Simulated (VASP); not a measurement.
A run of VASP 6.6.1:

The input INCAR:

```
SYSTEM = Al49N48
PREC     = Accurate       ! precision mode
ENCUT    = 520            ! plane-wave cutoff, eV
EDIFF    = 1E-6           ! SCF threshold, eV
ISMEAR   = -1             ! smearing method
SIGMA    = 0.05           ! smearing width, eV
LREAL    = Auto         
LASPH    = .TRUE.         ! aspherical terms in the spheres
NELM     = 120            ! most SCF steps
ALGO     = Normal         ! electronic algorithm
ISIF     = 2              ! what is computed and relaxed
LWAVE    = .FALSE.        ! write WAVECAR
LCHARG   = .TRUE.         ! write CHGCAR
GGA      = PS             ! functional
LELF     = .TRUE.         ! ELF
LVHAR    = .TRUE.       
NBANDS   = 248            ! bands
NELECT   = 386.0        
ISYM     = -1           
GGA_COMPAT= .FALSE.
```

Contents of KPOINTS:

```
explicit points
1
Reciprocal
  0.25000000   0.25000000   0.25000000 1
```

File POSCAR:

```
Al49N48
1.0
    9.3414480000      0.0000000000      0.0000000000
    0.0000000000     10.7865750000      0.0000000000
    0.0000000000      0.0000000000      9.9670570000
Al N
49 48
Direct
    0.1665580000      0.0839770000      0.2492290000
    0.1671320000      0.0857490000      0.7479040000
    0.0031280000      0.3326990000      0.2497110000
    0.0002170000      0.3332610000      0.7460210000
    0.4993490000      0.0804190000      0.2502670000
    0.4988220000      0.0806500000      0.7469760000
    0.3318240000      0.3315630000      0.2412930000
    0.3338190000      0.3331190000      0.7569570000
    0.1648200000      0.5835680000      0.2508720000
    0.1655860000      0.5829220000      0.7471230000
    0.0007900000      0.8336320000      0.2485110000
    0.0012040000      0.8340220000      0.7484990000
    0.8356450000      0.0812470000      0.2504880000
    0.8352190000      0.0787770000      0.7465020000
    0.6737410000      0.3253880000      0.2269110000
    0.6720730000      0.3120920000      0.7798050000
    0.4957630000      0.5916880000      0.2267530000
    0.4821910000      0.5968920000      0.7798670000
    0.3307490000      0.8351320000      0.2505100000
    0.3299120000      0.8362890000      0.7467660000
    0.8356050000      0.5846350000      0.2464500000
    0.8416130000      0.5876940000      0.7566700000
    0.6673380000      0.8357710000      0.2482510000
    0.6655580000      0.8315720000      0.7468190000
    0.0015570000      0.1664660000      0.4982520000
    0.9999810000      0.1667490000      0.9975370000
    0.3366210000      0.1699820000      0.4975240000
    0.3326920000      0.1637780000      0.0000960000
    0.1729730000      0.4170460000      0.4977320000
    0.1650970000      0.4167820000      0.9997700000
    0.0002020000      0.6669910000      0.4971690000
    0.0016860000      0.6675920000      0.0004790000
    0.6689240000      0.1649150000      0.4946130000
    0.6681830000      0.1544230000      0.0032630000
    0.5141830000      0.4230440000      0.4356820000
    0.4996100000      0.4158320000      0.9901780000
    0.3327560000      0.6684900000      0.4946080000
    0.3225180000      0.6732320000      0.0034120000
    0.1658970000      0.9193160000      0.4979370000
    0.1652030000      0.9186040000      0.9986190000
    0.8327210000      0.4127500000      0.4812670000
    0.8401180000      0.4171980000      0.0027850000
    0.6613190000      0.6664430000      0.4807820000
    0.6707600000      0.6712980000      0.0029740000
    0.4990510000      0.9165380000      0.4979980000
    0.4984900000      0.9152130000      0.9978330000
    0.8348080000      0.9149370000      0.4979980000
    0.8349050000      0.9155010000      0.9980730000
    0.6349610000      0.4834000000      0.6329440000
    0.9999270000      0.1673020000      0.1888770000
    0.9987360000      0.1673760000      0.6889530000
    0.3342180000      0.1640960000      0.1897780000
    0.3353240000      0.1695210000      0.6894440000
    0.1662460000      0.4180330000      0.1894880000
    0.1688820000      0.4162490000      0.6894420000
    0.0008870000      0.6676240000      0.1893670000
    0.0002670000      0.6671050000      0.6886140000
    0.6670990000      0.1554360000      0.1879030000
    0.6673660000      0.1632430000      0.6893330000
    0.5019170000      0.4169140000      0.1912970000
    0.5094510000      0.4209600000      0.7596430000
    0.3227420000      0.6717740000      0.1877790000
    0.3311020000      0.6680430000      0.6893850000
    0.1655370000      0.9185640000      0.1892330000
    0.1648750000      0.9193800000      0.6886020000
    0.8401010000      0.4186420000      0.1897040000
    0.8206530000      0.4169420000      0.6915550000
    0.6717620000      0.6701640000      0.1895650000
    0.6600320000      0.6559010000      0.6918180000
    0.4986280000      0.9145280000      0.1887860000
    0.4996120000      0.9140250000      0.6886550000
    0.8347730000      0.9160430000      0.1885840000
    0.8326070000      0.9121720000      0.6885270000
    0.1688120000      0.0858310000      0.4400030000
    0.1659060000      0.0837510000      0.9382450000
    0.0051300000      0.3334220000      0.4409760000
    0.0002040000      0.3335820000      0.9361020000
    0.5006790000      0.0823710000      0.4408880000
    0.4992770000      0.0815410000      0.9373530000
    0.3385610000      0.3353270000      0.4339480000
    0.3284830000      0.3301500000      0.9478050000
    0.1660970000      0.5834960000      0.4413220000
    0.1652860000      0.5827520000      0.9372020000
    0.0011070000      0.8331390000      0.4392690000
    0.0006860000      0.8323870000      0.9387230000
    0.8367620000      0.0805580000      0.4412070000
    0.8356480000      0.0805910000      0.9366460000
    0.6793120000      0.3189740000      0.4130940000
    0.6747490000      0.3250870000      0.9632540000
    0.4911410000      0.5983700000      0.4128230000
    0.4961950000      0.5928690000      0.9632770000
    0.3311720000      0.8360680000      0.4409260000
    0.3307200000      0.8355370000      0.9368910000
    0.8350900000      0.5841450000      0.4366930000
    0.8337490000      0.5835420000      0.9422940000
    0.6670230000      0.8350240000      0.4394780000
    0.6670290000      0.8337310000      0.9370340000
```

Potentials or basis: VASP PAW PBE potentials, release 64 (Al, N).

Launch:

```sh
$ cat potpaw_PBE.64/Al/POTCAR potpaw_PBE.64/N/POTCAR > POTCAR
$ mpirun -np 1 vasp_std > vasp.out
```

Hardware: 1 thread of Intel Xeon 8259CL, with other jobs on the host.

Task: Estimate the wall time of this run.

Result: Wall time 15 min on 1 thread of Intel Xeon 8259CL (shared host), peak memory 0.92 GiB. Counts: scf iterations 17, k points 1.
